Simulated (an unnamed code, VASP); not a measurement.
# Two plane-wave programs on HPt16

The input INCAR:

```
SYSTEM = HPt16
PREC = Accurate ; ENCUT = 400
EDIFF = 1E-6 ; ISMEAR = 0
SIGMA = 0.1 ; LREAL = .False.
LASPH = .True. ; NELM = 120
ALGO = Normal ; ISIF = 2
LWAVE = .False. ; LCHARG = .False.
GGA = PE ; NBANDS = 94
GGA_COMPAT = .False. ; NELMDL = -8
```

KPOINTS

```
Automatic mesh
0
Gamma
  6 6 1
  0 0 0
```

File POSCAR:

```
HPt16
1.0
    5.5493740200      0.0000000000      0.0000000000
    2.7746870100      4.8058988800      0.0000000000
    0.0000000000      0.0000000000     19.7965673700
Pt H
16 1
Direct
    0.0000000000      0.0000000000      0.3283397510
    0.5000000000      0.0000000000      0.3283397510
    0.0000000000      0.5000000000      0.3283397510
    0.5000000000      0.5000000000      0.3283397510
    0.1666666667      0.1666666667      0.4427799170
    0.6666666667      0.1666666667      0.4427799170
    0.1666666667      0.6666666667      0.4427799170
    0.6666666667      0.6666666667      0.4427799170
    0.8333333333      0.3333333333      0.5572200830
    0.3333333333      0.3333333333      0.5572200830
    0.8333333333      0.8333333333      0.5572200830
    0.3333333333      0.8333333333      0.5572200830
    0.0000000000      0.0000000000      0.6716602490
    0.5000000000      0.0000000000      0.6716602490
    0.0000000000      0.5000000000      0.6716602490
    0.5000000000      0.5000000000      0.6716602490
    0.1666666667      0.1666666667      0.7145969857
```

Input for the unnamed code:

```yaml
crystal:
  lattice:
    - [5.54937402, 0.0, 0.0]
    - [2.77468701, 4.80589888, 0.0]
    - [0.0, 0.0, 19.79656737]
  atoms:
    - { symbol: Pt, position: [0.0, 0.0, 0.328339751] }
    - { symbol: Pt, position: [0.5, 0.0, 0.328339751] }
    - { symbol: Pt, position: [0.0, 0.5, 0.328339751] }
    - { symbol: Pt, position: [0.5, 0.5, 0.328339751] }
    - { symbol: Pt, position: [0.1666666667, 0.1666666667, 0.442779917] }
    - { symbol: Pt, position: [0.6666666667, 0.1666666667, 0.442779917] }
    - { symbol: Pt, position: [0.1666666667, 0.6666666667, 0.442779917] }
    - { symbol: Pt, position: [0.6666666667, 0.6666666667, 0.442779917] }
    - { symbol: Pt, position: [0.8333333333, 0.3333333333, 0.557220083] }
    - { symbol: Pt, position: [0.3333333333, 0.3333333333, 0.557220083] }
    - { symbol: Pt, position: [0.8333333333, 0.8333333333, 0.557220083] }
    - { symbol: Pt, position: [0.3333333333, 0.8333333333, 0.557220083] }
    - { symbol: Pt, position: [0.0, 0.0, 0.671660249] }
    - { symbol: Pt, position: [0.5, 0.0, 0.671660249] }
    - { symbol: Pt, position: [0.0, 0.5, 0.671660249] }
    - { symbol: Pt, position: [0.5, 0.5, 0.671660249] }
    - { symbol: H, position: [0.1666666667, 0.1666666667, 0.7145969857] }
scf:
  occupations: { method: gaussian, width: 0.1 }
output:
  forces: true
  stress: false
hamiltonian:
  xc: pbe
kpoints:
  mp_grid: { grid: [6, 6, 1] }
```

Alike in both runs: task single point; functional PBE; k mesh 6 × 6 × 1; occupations gaussian, width 0.1 eV; no spin polarisation.

```csv
,VASP,unnamed code
version,VASP 6.6.1,unnamed code
potentials or method,"VASP PAW PBE potentials, release 64 (Pt, H)","scalar-relativistic, plane waves, PAW"
plane-wave cutoff (eV),400,420
valence electrons in the cell,161,289
```

```csv
,VASP,unnamed code,unnamed code less VASP
rms of the force components (eV/Å),0.290,0.294,+0.0039
```

Atom by atom the forces differ by 0.010 eV/Å (rms over components). The functional is the same, so the differences come from potentials, cutoffs and numerics. VASP's potentials hold 161 valence electrons a cell and the unnamed code's 289, so a difference there can come from the potentials and not from the codes.

Spin-orbit coupling is off throughout.

How long it took:

- unnamed code: 16 s of wall time on 8 threads of an Intel Xeon at 2.5 GHz (Skylake/Cascade Lake), started by `dft run input.yaml --threads 8 --pin off --max-ram 16384MiB --backend cpu --events-out ev --progress --plain --runs-dir out`.

Each run was timed once on a host shared with other jobs, which can slow it. A run may also have computed things that aren't shown. The unnamed code was a development build. These times show the scale of the cost.
